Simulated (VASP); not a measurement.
Write the native input for VASP 6.6.1 that does the following.

```
Task                   : electric field gradients
Functional             : LDA
Potentials or basis    : VASP PAW LDA potentials, release 64 (Ni, O)
Cutoff                 : 520 eV
k mesh                 : 16 × 16 × 16
Occupations            : fermi-dirac, width 0.03 eV
Spin                   : collinear spin, ferromagnetic start
Starting moments       : [1.5, 0.0] μB
Dipole correction      : no
Further INCAR settings : ALGO = Normal; EDIFF = 1e-08; NBANDS = 19
```

The structure of NiO (rocksalt type) lies in POSCAR:

```
NiO
1.0
    0.0000000000      2.1084809203      2.1084809203
    2.1084809203      0.0000000000      2.1084809203
    2.1084809203      2.1084809203      0.0000000000
Ni O
1 1
Direct
    0.0000000000      0.0000000000      0.0000000000
    0.5000000000      0.5000000000      0.5000000000
```

The input as run:

INCAR

```
SYSTEM = NiO
  PREC = Accurate
  ENCUT = 520
  EDIFF = 1E-8
  ISMEAR = -1
  SIGMA = 0.03
  LREAL = .False.
  LASPH = .True.
  NELM = 150
  ALGO = Normal
  ISIF = 2
  LWAVE = .False.
  LCHARG = .False.
  ISPIN = 2
  MAGMOM = 1.5 0
  LORBIT = 11
  LMAXMIX = 4
  GGA = CA
  LEFG = .True.
  NBANDS = 19
```

KPOINTS

```
regular mesh
0
Gamma
  16 16 16
  0 0 0
```

Potentials or basis: VASP PAW LDA potentials, release 64 (Ni, O).

Run with:

```sh
$ cat potpaw_LDA.64/Ni/POTCAR potpaw_LDA.64/O/POTCAR > POTCAR
$ mpirun -np 1 vasp_std > vasp.out
```

Results of the run:

```yaml
Pressure: -24.7 GPa
Net_moment: 0.14 μB per cell
Site_moments: Ni +0.12; O +0.02 μB
Largest_electric_field_gradient_by_atom: zero within the noise of the run
Valence_electrons_inside_the_program's_atomic_spheres: Ni 9.03; O 4.88
```

Caveat: the cell stands under tension.

Wall time 53 s on 1 thread of Intel(R) Xeon(R) 6975P-C (Granite Rapids) (shared host), peak memory 0.19 GiB.
